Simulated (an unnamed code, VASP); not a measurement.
# Two plane-wave programs on ZnO

```
Zn O
1.0
     3.87303    0.00000    0.00000
     0.00000    3.87303    0.00000
     0.00000    0.00000    5.47729
Zn O
2 2
Direct
  0.00000 0.50000 0.00000
  0.50000 0.00000 0.50000
  0.50000 0.50000 0.25000
  0.50000 0.50000 0.75000
```

Change from the starting cell: ordered vacancies on the anion sites of fluorite (P4_2/mmc, No. 131).

Alike in both runs: task relaxation of cell and atoms; functional PBE; k mesh 4 × 4 × 4; occupations gaussian, width 0.1 eV; no spin polarisation.

```csv
,VASP,unnamed code
version,VASP 6.6.1,unnamed code
potentials or method,"VASP PAW PBE potentials, release 64 (Zn, O), cutoff 600 eV","scalar-relativistic, plane waves, PAW"
valence electrons in the cell,36,36
```

The unnamed code gave:

| Property | Result |
| --- | --- |
| gap on the k mesh at the Fermi level, each at its own relaxed structure (eV) | none |
| relaxed volume (Å³/atom) | 12.42 |
| relaxed length of the cell vector where the two differ most in proportion (Å) | 3.033 |

What did VASP give for the same quantities?

gap on the k mesh at the Fermi level, each at its own relaxed structure (eV): none; relaxed volume (Å³/atom): 12.51; relaxed length of the cell vector where the two differ most in proportion (Å): 3.042.

A gap of «none» marks a metal or a gap that the smearing closes.

The k mesh is coarse, so the values compare programs but aren't converged. Noted on VASP's run: the volume moved by over 15 %.

How long it took:

- unnamed code: 21 s of wall time on 1 thread of an Arm Neoverse V2, started by `dft run input.yaml --threads 1 --pin off --max-ram 2048MiB --backend cpu --events-out ev --progress --plain --runs-dir out`.

Each run was timed once on a shared host, so it is rough. The unnamed code's time covers its whole relaxation, of 10 steps. The unnamed code was a development build. These times show the scale of the cost.
